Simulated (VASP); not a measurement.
# FeCo (Pm-3m) in VASP: further runs, part 3 of 3

VASP 6.6.1.

### 5 Electric field gradients, PBE, collinear spin, ferromagnetic start (11.95 Å³/atom)

This run uses another cell than the first one, of 11.95 Å³/atom.

The input, INCAR:

```
  ALGO = Normal
  EDIFF = 1E-8
  ENCUT = 520
  GGA = PE
  GGA_COMPAT = F
  ISIF = 2
  ISMEAR = -1
  ISPIN = 2
  LASPH = T
  LCHARG = F
  LEFG = T
  LMAXMIX = 4
  LORBIT = 11
  LREAL = F
  LWAVE = F
  MAGMOM = 3 2
  NBANDS = 20
  NELM = 200
  PREC = Accurate
  SIGMA = 0.05
```

The input, KPOINTS:

```
k-points
0
Gamma
  13 13 13
```

The input, POSCAR:

```
FeCo
1.0
    2.8806126410      0.0000000000      0.0000000000
    0.0000000000      2.8806126410      0.0000000000
    0.0000000000      0.0000000000      2.8806126410
Fe Co
1 1
Direct
    0.5000000000      0.5000000000      0.5000000000
    0.0000000000      0.0000000000      0.0000000000
```

Potentials or basis: VASP PAW PBE potentials, release 64 (Fe, Co).

On the command line:

```console
> cat potpaw_PBE.64/Fe/POTCAR potpaw_PBE.64/Co/POTCAR > POTCAR
> mpirun -np 1 vasp_std > vasp.out
```

OUTCAR:

```text
EDIFF = 1E-8
   ENCUT = 520
   GGA = PE
   ISIF = 2
   ISMEAR = -1
   ISPIN = 2
   LASPH = T
   LORBIT = 11
   LREAL = F
   NELM = 200
   PREC = Accurate

 ion  position               nearest neighbor table
   1  0.500  0.500  0.500-   2 2.49   2 2.49   2 2.49   2 2.49   2 2.49   2 2.49   2 2.49   2 2.49

   2  0.000  0.000  0.000-   1 2.49   1 2.49   1 2.49   1 2.49   1 2.49   1 2.49   1 2.49   1 2.49

  LATTYP: Found a simple cubic cell.
 ALAT       =     2.8806126410

  Lattice vectors:

 A1 = (   2.8806126410,   0.0000000000,   0.0000000000)
 A2 = (   0.0000000000,   2.8806126410,   0.0000000000)
 A3 = (   0.0000000000,   0.0000000000,   2.8806126410)

Analysis of symmetry for initial positions (statically):
=====================================================================
 Subroutine PRICEL returns:
 Original cell was already a primitive cell.

 Routine SETGRP: Setting up the symmetry group for a
 simple cubic supercell.

 Subroutine GETGRP returns: Found 48 space group operations
 (whereof 48 operations were pure point group operations)
 out of a pool of 48 trial point group operations.

The static configuration has the point symmetry O_h .

Analysis of symmetry for dynamics (positions and initial velocities):
=====================================================================
 Subroutine PRICEL returns:
 Original cell was already a primitive cell.

 Routine SETGRP: Setting up the symmetry group for a
 simple cubic supercell.

 Subroutine GETGRP returns: Found 48 space group operations
 (whereof 48 operations were pure point group operations)
 out of a pool of 48 trial point group operations.

The dynamic configuration has the point symmetry O_h .

Analysis of structural, dynamic, and magnetic symmetry:
=====================================================================
 Subroutine PRICEL returns:
 Original cell was already a primitive cell.

 Routine SETGRP: Setting up the symmetry group for a
 simple cubic supercell.

 Subroutine GETGRP returns: Found 48 space group operations
 (whereof 48 operations were pure point group operations)
 out of a pool of 48 trial point group operations.

The overall configuration has the point symmetry O_h .

 Subroutine INISYM returns: Found 48 space group operations
 (whereof 48 operations are pure point group operations),
 and found     1 'primitive' translations

----------------------------------------------------------------------------------------

                                     Primitive cell

  volume of cell :      23.9031

  direct lattice vectors                    reciprocal lattice vectors
     2.880612641  0.000000000  0.000000000     0.347148376  0.000000000  0.000000000
     0.000000000  2.880612641  0.000000000     0.000000000  0.347148376  0.000000000
     0.000000000  0.000000000  2.880612641     0.000000000  0.000000000  0.347148376

  length of vectors
     2.880612641  2.880612641  2.880612641     0.347148376  0.347148376  0.347148376

  position of ions in fractional coordinates (direct lattice)
[... 109 lines left out ...]
   LRPA    =     F    only Hartree local field effects (RPA)
 spin polarized calculation
  energy-cutoff  :      520.00
  volume of cell :       23.90
 maximum number of plane-waves:       660
 NGX is ok and might be reduce to    24
   NGX = 11   NGY = 11   NGZ = 11

 number of electron      16.9999994 magnetization       4.5587794

 Free energy of the ion-electron system (eV)
  ---------------------------------------------------
  ext. energy  EPLUGINS =         0.00000000
  ---------------------------------------------------
  free energy    TOTEN  =       -15.38759645 eV

  energy without entropy =      -15.37575590  energy(sigma->0) =      -15.38167618

 E-fermi :   7.6783     XC(G=0): -12.8355

 val. band max:        7.6776481998   @ k =   0.3077   0.2308   0.0000
 cond. band min:       7.6802913964   @ k =   0.4615   0.1538   0.0000
 fundamental gap:      0.0026431965
 Fermi energy:         7.6783345692

 spin component 1

 k-point     1 :       0.0000    0.0000    0.0000
  band No.  band energies     occupation
      1      -1.1390      1.00000
      2       2.4376      1.00000
      3       2.4376      1.00000
      4       4.6038      1.00000
      5       4.6039      1.00000
      6       4.6039      1.00000
[... 541 lines left out ...]
     19      30.5725      0.00000
     20      33.1473      0.00000

 [... further k-points ...]

 spin component 2

 k-point     1 :       0.0000    0.0000    0.0000
  band No.  band energies     occupation
      1      -1.0038      1.00000
      2       4.3642      1.00000
      3       4.3643      1.00000
      4       6.5500      1.00000
      5       6.5500      1.00000
      6       6.5500      1.00000
[... 541 lines left out ...]
     19      30.9911      0.00000
     20      33.4671      0.00000

 [... further k-points ...]

------------------------ aborting loop because EDIFF is reached ----------------------------------------

  FORCE on cell =-STRESS in cart. coord.  units (eV):
  Direction    XX          YY          ZZ          XY          YZ          ZX
  --------------------------------------------------------------------------------------
  -------------------------------------------------------------------------------------
  Total       -1.0421343     -1.0421343     -1.0421343      0.0000000      0.0000000     -0.0000000
  in kB      -69.8521341    -69.8521341    -69.8521341      0.0000000      0.0000000     -0.0000000
  external PRESSURE =     -69.8521341 kB  Pullay stress =       0.0000000 kB

 VOLUME and BASIS-vectors are now :
 -----------------------------------------------------------------------------
  energy-cutoff  :      520.00
  volume of cell :       23.90
      direct lattice vectors                 reciprocal lattice vectors
     2.880612641  0.000000000  0.000000000     0.347148376  0.000000000  0.000000000
     0.000000000  2.880612641  0.000000000     0.000000000  0.347148376  0.000000000
     0.000000000  0.000000000  2.880612641     0.000000000  0.000000000  0.347148376

 POSITION                                       TOTAL-FORCE (eV/Angst)
 -----------------------------------------------------------------------------------
      1.44031      1.44031      1.44031         0.000000      0.000000      0.000000
      0.00000      0.00000      0.00000         0.000000      0.000000      0.000000
 -----------------------------------------------------------------------------------
    total drift:                                0.000000      0.000000     -0.000000

  FREE ENERGIE OF THE ION-ELECTRON SYSTEM (eV)
  ---------------------------------------------------
  free  energy   TOTEN  =       -15.3875964490 eV

  energy  without entropy=      -15.3757559035  energy(sigma->0) =      -15.38167618

 Electric field gradients (V/A^2)
---------------------------------------------------------------------
 ion       V_xx      V_yy      V_zz      V_xy      V_xz      V_yz
---------------------------------------------------------------------
   1       0.000    -0.000    -0.000    -0.000    -0.000     0.000
   2      -0.000    -0.000     0.000    -0.000     0.000     0.000
---------------------------------------------------------------------

 Electric field gradients after diagonalization (V/A^2)
 (convention: |V_zz| > |V_xx| > |V_yy|)
----------------------------------------------------------------------
 ion       V_xx      V_yy      V_zz     asymmetry (V_yy - V_xx)/ V_zz
----------------------------------------------------------------------
   1       0.000    -0.000    -0.000       0.269
   2      -0.000    -0.000     0.000       0.010
----------------------------------------------------------------------

           NMR quadrupolar parameters

 Cq : quadrupolar parameter    Cq=e*Q*V_zz/h
 eta: asymmetry parameters     (V_yy - V_xx)/ V_zz
 Q  : nuclear electric quadrupole moment in mb (millibarn)
----------------------------------------------------------------------
 ion       Cq(MHz)       eta       Q (mb)
----------------------------------------------------------------------
   1      -0.000       0.269       1.000
   2       0.000       0.010       1.000
----------------------------------------------------------------------

 total charge

# of ion       s       p       d       tot
------------------------------------------
    1        0.459   0.496   6.123   7.078
    2        0.469   0.480   7.222   8.170
--------------------------------------------------
tot          0.928   0.976  13.345  15.248

 magnetization (x)

# of ion       s       p       d       tot
------------------------------------------
    1        0.002  -0.044   2.862   2.820
    2       -0.011  -0.055   1.839   1.774
--------------------------------------------------
tot         -0.009  -0.099   4.701   4.593
```

stdout:

```text
POSCAR found type information on POSCAR FeCo
 POSCAR found :  2 types and       2 ions
 scaLAPACK will be used
 LDA part: xc-table for (Slater+PW92), standard interpolation
 POSCAR, INCAR and KPOINTS ok, starting setup
 FFT: planning ... GRIDC
 FFT: planning ... GRID_SOFT
 FFT: planning ... GRID
 WAVECAR not read
 entering main loop
ion   1

ion   2
```

Wall time 45 s (1 thread of Intel Xeon Platinum 8488C (Sapphire Rapids), shared host); peak memory 0.2 GiB.

Results:

| Quantity | Value |
| --- | --- |
| Free energy | -15.3876 eV |
| Pressure | -7.0 GPa |
| Net moment | 4.56 μB per cell |
| Site moments | Fe +2.82; Co +1.77 μB |
| Largest electric field gradient by atom | zero within the noise of the run |
| Valence electrons inside the program's atomic spheres | Fe 7.08; Co 8.17 |

Caveat: the cell stands under tension.

### 6 Single point, PBE

This run uses another cell than the first one, of 11.66 Å³/atom.

The input, POSCAR:

```
FeCo
1.0
    2.8570000000      0.0000000000      0.0000000000
    0.0000000000      2.8570000000      0.0000000000
    0.0000000000      0.0000000000      2.8570000000
Fe Co
1 1
Direct
    0.5000000000      0.5000000000      0.5000000000
    0.0000000000      0.0000000000      0.0000000000
```

The input, INCAR.step1:

```
SYSTEM = FeCo
ALGO     = Normal         ! electronic algorithm
EDIFF    = 1E-6           ! SCF threshold, eV
ENCUT    = 520            ! plane-wave cutoff, eV
GGA      = PE             ! functional
GGA_COMPAT= .FALSE.      
ISIF     = 2              ! what is computed and relaxed
ISMEAR   = -1             ! smearing method
LASPH    = .TRUE.         ! aspherical terms in the spheres
LCHARG   = .TRUE.         ! write CHGCAR
LMAXMIX  = 4              ! l up to which the mixer works
LORBIT   = 11             ! projections on sites
LREAL    = .FALSE.        ! projectors in reciprocal space
LWAVE    = .FALSE.        ! write WAVECAR
NBANDS   = 16             ! bands
NEDOS    = 2001           ! points of the DOS
NELM     = 120            ! most SCF steps
PREC     = Accurate       ! precision mode
SIGMA    = 0.05           ! smearing width, eV
```

The input, KPOINTS.step1:

```
k-points
0
G
  13 13 13
  0 0 0
```

The input, INCAR.step2:

```
SYSTEM = FeCo
ALGO     = Normal         ! electronic algorithm
EDIFF    = 1E-6           ! SCF threshold, eV
ENCUT    = 520            ! plane-wave cutoff, eV
GGA      = PE             ! functional
GGA_COMPAT= .FALSE.      
ICHARG   = 11             ! starting density
ISIF     = 2              ! what is computed and relaxed
ISMEAR   = -5             ! smearing method
LASPH    = .TRUE.         ! aspherical terms in the spheres
LCHARG   = .FALSE.        ! write CHGCAR
LMAXMIX  = 4              ! l up to which the mixer works
LORBIT   = 11             ! projections on sites
LREAL    = .FALSE.        ! projectors in reciprocal space
LWAVE    = .FALSE.        ! write WAVECAR
NBANDS   = 16             ! bands
NEDOS    = 2001           ! points of the DOS
NELM     = 120            ! most SCF steps
PREC     = Accurate       ! precision mode
SIGMA    = 0.05           ! smearing width, eV
```

The input, KPOINTS.step2:

```
k-points
0
G
  20 20 20
  0 0 0
```

Potentials or basis: VASP PAW PBE potentials, release 64 (Fe, Co).

On the command line:

```console
> cat potpaw_PBE.64/Fe/POTCAR potpaw_PBE.64/Co/POTCAR > POTCAR
> cp INCAR.step1 INCAR
> cp KPOINTS.step1 KPOINTS
> mpirun -np 1 vasp_std > vasp.out
> cp INCAR.step2 INCAR
> cp KPOINTS.step2 KPOINTS
> mpirun -np 1 vasp_std > vasp.out
```

Wall time 33 s (1 thread of Intel Xeon 6975P-C (Granite Rapids), shared host); peak memory 0.23 GiB.

It converged, with:

```
Valence electrons inside the program's atomic spheres : Fe 7.14; Co 8.21
```

Levels at points of the mesh, in eV from the Fermi level:
| k point | band 5 | band 6 | band 7 | band 8 | band 9 | band 10 | band 11 | band 12 |
| --- | --- | --- | --- | --- | --- | --- | --- | --- |
| (0.00, 0.00, 0.00) | -1.56 | -1.56 | -0.12 | -0.12 | 0.74 | 0.74 | 0.74 | 9.74 |
| (0.50, 0.00, 0.00) | -1.30 | -1.30 | -1.01 | -1.01 | -0.63 | -0.22 | 0.63 | 1.13 |
| (0.50, 0.50, 0.00) | -0.24 | -0.15 | -0.08 | 0.29 | 0.52 | 0.52 | 0.98 | 0.98 |
| (0.50, 0.50, 0.50) | -2.53 | -2.53 | -0.12 | -0.12 | 0.33 | 0.33 | 8.48 | 8.48 |

Caveat: the run has no spin polarisation; tetrahedron occupations give inexact forces and stress in metals.

### 7 The runs side by side

| task | spin | cell | k mesh for the DOS | occupations for the DOS | gap on the mesh (eV) | pressure (GPa) | moment (μB) |
| --- | --- | --- | --- | --- | --- | --- | --- |
| electric field gradients | collinear, ferromagnetic start | a = 2.809 Å, 2 atoms | - | - | none | 7.3 | 4.45 |
| electric field gradients | collinear, ferromagnetic start | a = 2.833 Å, 2 atoms | - | - | none | 1.9 | 4.49 |
| electric field gradients | collinear, ferromagnetic start | a = 2.857 Å, 2 atoms | - | - | none | -2.9 | 4.53 |
| electric field gradients | collinear, ferromagnetic start | a = 2.881 Å, 2 atoms | - | - | none | -7.0 | 4.56 |
| single point | off | a = 2.857 Å, 2 atoms | 20 × 20 × 20 | tetrahedron | - | - | - |

Alike in all rows: level PBE; potentials or basis VASP PAW PBE potentials, release 64 (Fe, Co); k mesh 13 × 13 × 13; cutoff (eV) 520; smearing fermi-dirac 0.05 eV.

Caveats: the cell stands under pressure (at least some runs); the cell stands under tension (at least some runs); tetrahedron occupations give inexact forces and stress in metals (at least some runs).

Absolute energies hang on the potentials; compare differences alone.
